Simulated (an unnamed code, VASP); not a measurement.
## ScSn3Se: VASP beside the unnamed code

```
Sc Sn Se
1.0
     4.42444    0.00000    0.00000
     0.00000    4.42444    0.00000
     0.00000    0.00000    7.50320
Sc Sn Se
1 3 1
Direct
  0.00000 0.00000 0.14446
  0.00000 0.50000 0.42552
  0.50000 0.50000 0.07435
  0.50000 0.00000 0.42552
  0.50000 0.50000 0.69805
```

Change from the starting cell: species swapped into the NdBPt3 type (P4mm, No. 99).

Alike in both runs: functional PBE; k mesh 4 × 4 × 4; occupations gaussian, width 0.1 eV; no spin polarisation.

The unnamed code relaxed the structure, and its values are those at the end. VASP's run is a single point on that final structure, the one shown.

|  | VASP | unnamed code |
| --- | --- | --- |
| version | VASP 6.6.1 | unnamed code |
| potentials or method | VASP PAW PBE potentials, release 64 (Sc_sv, Sn_d, Se) | scalar-relativistic, plane waves, PAW |
| plane-wave cutoff (eV) | 520 | 420 |
| valence electrons in the cell | 59 | 69 |

```tsv
	VASP	unnamed code	unnamed code less VASP
gap on the k mesh at the Fermi level (eV)	none	none	-
pressure (GPa)	0.0	0.0	0.00
```

A gap of «none» marks a metal or a gap that the smearing closes. VASP's potentials hold 59 valence electrons a cell and the unnamed code's 69, so a difference there can come from the potentials and not from the codes.

Cost of the runs:

|  | VASP | unnamed code |
| --- | --- | --- |
| wall time | not given | 160 s |
| run on | 1 core | 1 thread |
| processor | Intel Xeon 6975P-C (Granite Rapids) | AMD EPYC 7R43 (Zen 3) |
| launch command | `mpirun -np 1 vasp_std > vasp.out` | `dft run input.yaml --threads 1 --pin off --max-ram 2560MiB --backend cpu --events-out ev --progress --plain --runs-dir out` |

Each run was timed once on a host shared with other jobs, which can slow it. The unnamed code's time covers its whole relaxation, of 16 steps. The unnamed code was a development build.
